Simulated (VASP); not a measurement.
Wanted: the native input for a VASP 6.6.1 run.

| Property | Result |
| --- | --- |
| Task | single point |
| Functional | PBE |
| Dispersion | D3(BJ) |
| Potentials or basis | VASP PAW PBE potentials, release 64 (C, O) |
| Cutoff | 520 eV |
| k mesh | 6 × 4 × 1 |
| Occupations | gaussian, width 0.05 eV |
| Spin | no spin polarisation |
| Dipole correction | yes |
| Further INCAR settings | LREAL = Auto; ALGO = Normal; EDIFF = 1e-06; NBANDS = 62 |

The structure of C21O lies in POSCAR:

```
C21O
1.0
    4.9298676348      0.0000000000      0.0000000000
    0.0000000000      6.6106466029      0.0000000000
    0.0000000000      0.0000000000     23.0462285946
C O
21 1
Direct
    0.2500000000      0.6298229082      0.1735641901
    0.7500000000      0.6298229082      0.1735641901
    0.0000000000      0.5373434205      0.1893644698
    0.5000000000      0.5373434205      0.1893644698
    0.0000000000      0.3522116844      0.2208793344
    0.5000000000      0.3522116844      0.2208793344
    0.2500000000      0.2597321967      0.2366796141
    0.7500000000      0.2597321967      0.2366796141
    0.2500000000      0.0746004606      0.2681944787
    0.7500000000      0.0746004606      0.2681944787
    0.0000000000      0.9836592811      0.2844332683
    0.5000000000      0.9836592811      0.2844332683
    0.0000000000      0.7989713350      0.3169069768
    0.5000000000      0.7989713350      0.3169069768
    0.2500000000      0.7082723620      0.3324707277
    0.7500000000      0.7082723620      0.3324707277
    0.2500000000      0.5151741001      0.3643514146
    0.7500000000      0.5151741001      0.3643514146
    0.0000000000      0.4319289200      0.3773384682
    0.5000000000      0.4319289200      0.3773384682
    0.0000000000      0.4319289200      0.5660895248
    0.0000000000      0.4319289200      0.5161898202
```

One way to write it, as run:

INCAR

```
PREC = Accurate
ENCUT = 520
EDIFF = 1E-6
ISMEAR = 0
SIGMA = 0.05
LREAL = Auto
LASPH = T
NELM = 100
ALGO = Normal
ISIF = 2
LWAVE = F
LCHARG = F
LDIPOL = T
IDIPOL = 3
DIPOL = 0.5 0.5 0.300
GGA = PE
IVDW = 12
NBANDS = 62
```

KPOINTS

```
Automatic mesh
0
Gamma
  6 4 1
```

Potentials or basis: VASP PAW PBE potentials, release 64 (C, O).

Command:

```bash
$ cat potpaw_PBE.64/C/POTCAR potpaw_PBE.64/O/POTCAR > POTCAR
$ mpirun -np 1 vasp_std > vasp.out
```

Results of the run:

| Quantity | Value |
| --- | --- |
| Largest force | 3.105 eV/Å |
| Band gap on the k mesh | zero (bands 45 and 46 overlap by 0.12 eV) |
| Dispersion energy per atom | -0.099 eV |

Wall time 21 min on 1 thread of Intel(R) Xeon(R) Platinum 8488C (Sapphire Rapids), on a shared host, peak memory 0.84 GiB.
